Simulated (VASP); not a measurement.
# Ca3MnO (Pm-3m) in VASP: single point with r2SCAN

Aim: the single point of Ca3MnO with r2SCAN.

Everything below comes from runs of VASP 6.6.1. Logs are shortened: lines on timing, memory, paths and dates and some standing lists are left out, and cuts for length are marked.

## 1. The cell of the first run

It takes space group Pm-3m (No. 221, cubic). Conventional cell: a = 4.693 Å, b = 4.693 Å, c = 4.693 Å, α = 90.00°, β = 90.00°, γ = 90.00°. Within 4.4 Å of Mn (site symmetry m-3m) lie 12 Ca at 3.32 Å and 8 O at 4.06 Å. Within 3.1 Å of Ca (site symmetry 4/mmm) lie 2 O at 2.35 Å. Within 3.1 Å of O (site symmetry m-3m) lie 6 Ca at 2.35 Å.

## 2. Single point, r2SCAN

Contents of POSCAR:

```
Ca3MnO
1.0
    4.6929816100      0.0000000000      0.0000000000
    0.0000000000      4.6929816100      0.0000000000
    0.0000000000      0.0000000000      4.6929816100
Mn Ca O
1 3 1
Direct
    0.5000000000      0.5000000000      0.5000000000
    0.5000000000      0.0000000000      0.0000000000
    0.0000000000      0.5000000000      0.0000000000
    0.0000000000      0.0000000000      0.5000000000
    0.0000000000      0.0000000000      0.0000000000
```

Contents of INCAR.step1:

```
SYSTEM = Ca3MnO
  PREC = Accurate
  ENCUT = 660
  ISMEAR = -1
  SIGMA = 0.1
  LREAL = .FALSE.
  LASPH = .TRUE.
  NELM = 120
  NBANDS = 32
  GGA = PE
  ALGO = Normal
  EDIFF = 1E-5
  LWAVE = .TRUE.
  LCHARG = .FALSE.
  GGA_COMPAT = .FALSE.
```

Contents of INCAR.step2:

```
SYSTEM = Ca3MnO
  PREC = Accurate
  ENCUT = 660
  EDIFF = 1E-6
  ISMEAR = -1
  SIGMA = 0.1
  LREAL = .FALSE.
  LASPH = .TRUE.
  NELM = 120
  ALGO = Normal
  ISIF = 2
  LWAVE = .FALSE.
  LCHARG = .FALSE.
  METAGGA = R2SCAN
  LMIXTAU = .TRUE.
  NBANDS = 32
  ISTART = 1
  GGA_COMPAT = .FALSE.
```

Contents of KPOINTS:

```
Automatic mesh
0
G
  7 7 7
  0 0 0
```

Potentials or basis: VASP PAW PBE potentials, release 64 (Mn_pv, Ca_sv, O).

On the command line:

```sh
cat potpaw_PBE.64/Mn_pv/POTCAR potpaw_PBE.64/Ca_sv/POTCAR potpaw_PBE.64/O/POTCAR > POTCAR
cp INCAR.step1 INCAR
mpirun -np 1 vasp_std > vasp.out
cp INCAR.step2 INCAR
mpirun -np 1 vasp_std > vasp.out
```

OUTCAR:

```text
SYSTEM = Ca3MnO
   PREC = Accurate
   ENCUT = 660
   EDIFF = 1E-6
   ISMEAR = -1
   LREAL = .FALSE.
   LASPH = .TRUE.
   NELM = 120
   ISIF = 2
   METAGGA = R2SCAN
   ISTART = 1

 ion  position               nearest neighbor table
   1  0.500  0.500  0.500-
   2  0.500  0.000  0.000-   5 2.35   5 2.35
   3  0.000  0.500  0.000-   5 2.35   5 2.35
   4  0.000  0.000  0.500-   5 2.35   5 2.35
   5  0.000  0.000  0.000-   2 2.35   3 2.35   4 2.35   4 2.35   3 2.35   2 2.35

  LATTYP: Found a simple cubic cell.
 ALAT       =     4.6929816100

  Lattice vectors:

 A1 = (   4.6929816100,   0.0000000000,   0.0000000000)
 A2 = (   0.0000000000,   4.6929816100,   0.0000000000)
 A3 = (   0.0000000000,   0.0000000000,   4.6929816100)

Analysis of symmetry for initial positions (statically):
=====================================================================
 Subroutine PRICEL returns:
 Original cell was already a primitive cell.

 Routine SETGRP: Setting up the symmetry group for a
 simple cubic supercell.

 Subroutine GETGRP returns: Found 48 space group operations
 (whereof 48 operations were pure point group operations)
 out of a pool of 48 trial point group operations.

The static configuration has the point symmetry O_h .

Analysis of symmetry for dynamics (positions and initial velocities):
=====================================================================
 Subroutine PRICEL returns:
 Original cell was already a primitive cell.

 Routine SETGRP: Setting up the symmetry group for a
 simple cubic supercell.

 Subroutine GETGRP returns: Found 48 space group operations
 (whereof 48 operations were pure point group operations)
 out of a pool of 48 trial point group operations.

The dynamic configuration has the point symmetry O_h .

 Subroutine INISYM returns: Found 48 space group operations
 (whereof 48 operations are pure point group operations),
 and found     1 'primitive' translations

----------------------------------------------------------------------------------------

                                     Primitive cell

  volume of cell :     103.3586

  direct lattice vectors                    reciprocal lattice vectors
[... 85 lines left out ...]
   LASPH  =      T    aspherical Exc in radial PAW
   ENCUT  =  660.0 eV  48.51 Ry    6.96 a.u.   9.83  9.83  9.83*2*pi/ulx,y,z
   NELM   =    120;   NELMIN=  2; NELMDL=  0     # of ELM steps
   EDIFF  = 0.1E-05   stopping-criterion for ELM
   LREAL  =      F    real-space projection
   EDIFFG = 0.1E-04   stopping-criterion for IOM
   NSW    =      0    number of steps for IOM
   IBRION =     -1    ionic relax: 0-MD 1-quasi-New 2-CG
   NFREE  =      0    steps in history (QN), initial steepest desc. (CG)
   ISIF   =      2    stress and relaxation
   ISYM   =      2    0-nonsym 1-usesym 2-fastsym
   POTIM  = 0.5000    time-step for ionic-motion
   TEBEG  =    0.0;   TEEND  =   0.0 temperature during run
   PSTRESS=    0.0 pullay stress
   NELECT =      49.0000    total number of electrons
   NUPDOWN=      -1.0000    fix difference up-down
   EMIN   =  10.00;   EMAX   =-10.00  energy-range for DOS
   EFERMI =   0.00;   METHOD = LEGACY
   ISMEAR =    -1;   SIGMA  =   0.10  broadening in eV -4-tet -1-fermi 0-gaus
   EFERMI_NEDOS =   21; number of points for ismear=-14 and -15
   IALGO  =     38    algorithm
   IMIX   =      4    mixing-type and parameters
     AMIX     =   0.40;   BMIX     =  1.00
     AMIX_MAG =   1.60;   BMIX_MAG =  1.00
  volume/ion in A,a.u.               =      20.67       139.50
  Fermi-wavevector in a.u.,A,eV,Ry     =   1.276511  2.412257 22.170437  1.629481
  Thomas-Fermi vector in A             =   2.409163
   LORBIT       =      0    0 simple, 1 ext, 2 COOP (PROOUT), +10 PAW based schemes
   METAGGA = R2SCAN    functional components
   LHFCALC =     F    Hartree Fock is set to
   AEXX    =    0.0000 exact exchange contribution
   IVDW    =     0    specifies the selected vdW correction
   LEPSILON=     F    determine dielectric tensor
   LRPA    =     F    only Hartree local field effects (RPA)
 non-spin polarized calculation
  energy-cutoff  :      660.00
  volume of cell :      103.36
 maximum number of plane-waves:      3996
 NGX is ok and might be reduce to    40

 number of electron      49.0000015 magnetization

 Free energy of the ion-electron system (eV)
  ---------------------------------------------------
  ext. energy  EPLUGINS =         0.00000000
  ---------------------------------------------------
  free energy    TOTEN  =       -44.39969168 eV

  energy without entropy =      -44.19474313  energy(sigma->0) =      -44.29721740

 E-fermi :   3.9845     XC(G=0): -10.3557

 val. band max:        3.9013957908   @ k =   0.2857   0.2857   0.2857
 cond. band min:       3.9866491578   @ k =   0.4286   0.2857   0.2857
 fundamental gap:      0.0852533670
 Fermi energy:         3.9844857630

 k-point     1 :       0.0000    0.0000    0.0000
  band No.  band energies     occupation
      1     -44.6871      2.00000
      2     -44.6871      2.00000
      3     -44.6871      2.00000
      4     -38.3006      2.00000
      5     -38.1800      2.00000
      6     -38.1800      2.00000
[... 689 lines left out ...]
     31       7.3145      0.00000
     32       7.6864      0.00000

------------------------ aborting loop because EDIFF is reached ----------------------------------------

  FORCE on cell =-STRESS in cart. coord.  units (eV):
  Direction    XX          YY          ZZ          XY          YZ          ZX
  --------------------------------------------------------------------------------------
  -------------------------------------------------------------------------------------
  Total        1.4703396      1.4703396      1.4703396      0.0000000     -0.0000000     -0.0000000
  in kB       22.7919603     22.7919603     22.7919603      0.0000000     -0.0000000     -0.0000000
  external PRESSURE =      22.7919603 kB  Pullay stress =       0.0000000 kB

 VOLUME and BASIS-vectors are now :
 -----------------------------------------------------------------------------
  energy-cutoff  :      660.00
  volume of cell :      103.36
      direct lattice vectors                 reciprocal lattice vectors
     4.692981610  0.000000000  0.000000000     0.213084151  0.000000000  0.000000000
     0.000000000  4.692981610  0.000000000     0.000000000  0.213084151  0.000000000
     0.000000000  0.000000000  4.692981610     0.000000000  0.000000000  0.213084151

 POSITION                                       TOTAL-FORCE (eV/Angst)
 -----------------------------------------------------------------------------------
      2.34649      2.34649      2.34649         0.000000      0.000000      0.000000
      2.34649      0.00000      0.00000         0.000000      0.000000      0.000000
      0.00000      2.34649      0.00000         0.000000      0.000000      0.000000
      0.00000      0.00000      2.34649         0.000000      0.000000      0.000000
      0.00000      0.00000      0.00000         0.000000      0.000000      0.000000
 -----------------------------------------------------------------------------------
    total drift:                               -0.000000      0.000000     -0.000000

  FREE ENERGIE OF THE ION-ELECTRON SYSTEM (eV)
  ---------------------------------------------------
  free  energy   TOTEN  =       -44.3996916764 eV

  energy  without entropy=      -44.1947431307  energy(sigma->0) =      -44.29721740
```

OSZICAR.step1:

```text
N       E                     dE             d eps       ncg     rms          rms(c)
DAV:   1     0.591505912927E+03    0.59151E+03   -0.28248E+04  1280   0.184E+03
DAV:   2     0.183855158633E+02   -0.57312E+03   -0.55874E+03  1384   0.514E+02
DAV:   3    -0.270555128700E+02   -0.45441E+02   -0.43916E+02  1992   0.122E+02
DAV:   4    -0.300299201958E+02   -0.29744E+01   -0.29488E+01  1968   0.251E+01
DAV:   5    -0.301754304933E+02   -0.14551E+00   -0.14546E+00  2080   0.475E+00    0.301E+01
DAV:   6    -0.980812459465E+02   -0.67906E+02   -0.49520E+02  1472   0.891E+01    0.103E+02
DAV:   7    -0.369615577631E+02    0.61120E+02   -0.89752E+01  1496   0.493E+01    0.370E+01
DAV:   8    -0.229366991988E+02    0.14025E+02   -0.20430E+01  1752   0.298E+01    0.113E+01
DAV:   9    -0.226111205637E+02    0.32558E+00   -0.21246E+00  1840   0.509E+00    0.659E+00
DAV:  10    -0.224245189761E+02    0.18660E+00   -0.48040E-01  1584   0.340E+00    0.163E+00
DAV:  11    -0.224268959336E+02   -0.23770E-02   -0.88939E-02  1968   0.111E+00    0.593E-01
DAV:  12    -0.224266416199E+02    0.25431E-03   -0.44647E-02  1520   0.135E+00    0.836E-01
DAV:  13    -0.224230307290E+02    0.36109E-02   -0.11268E-02  1632   0.574E-01    0.646E-02
DAV:  14    -0.224231155783E+02   -0.84849E-04   -0.86371E-04  1832   0.164E-01    0.107E-01
DAV:  15    -0.224230709713E+02    0.44607E-04   -0.40529E-04  1416   0.748E-02    0.473E-02
DAV:  16    -0.224230595303E+02    0.11441E-04   -0.74392E-05  1336   0.342E-02    0.145E-02
DAV:  17    -0.224230574019E+02    0.21284E-05   -0.62920E-06  1000   0.133E-02
   1 F= -.22423057E+02 E0= -.22243949E+02  d E =-.358216E+00
```

Run time: 7.5 min. Hardware: 1 thread of Intel Xeon 8481C, shared host; peak memory 0.31 GiB.

Results:

* Free energy: -44.3997 eV
* Pressure: 2.3 GPa
* Band gap on the k mesh: zero (an odd number of electrons rules out a gap without spin polarisation)

Levels at points of the mesh, in eV from the Fermi level:
```csv
k point,band 21,band 22,band 23,band 24,band 25,band 26,band 27,band 28,band 29,band 30
"(0.00, 0.00, 0.00)",-0.77,-0.77,-0.51,-0.51,-0.51,2.30,2.30,2.30,2.70,2.70
```

Caveat: the PAW data sets were made with another functional, which shifts forces and pressure a little; the run has no spin polarisation. With open d or f shells a metallic result of r2SCAN can be an artefact of self-interaction; +U or a hybrid may open a gap.

The gap in the log of VASP goes by the Fermi energy; the results here count the filled bands.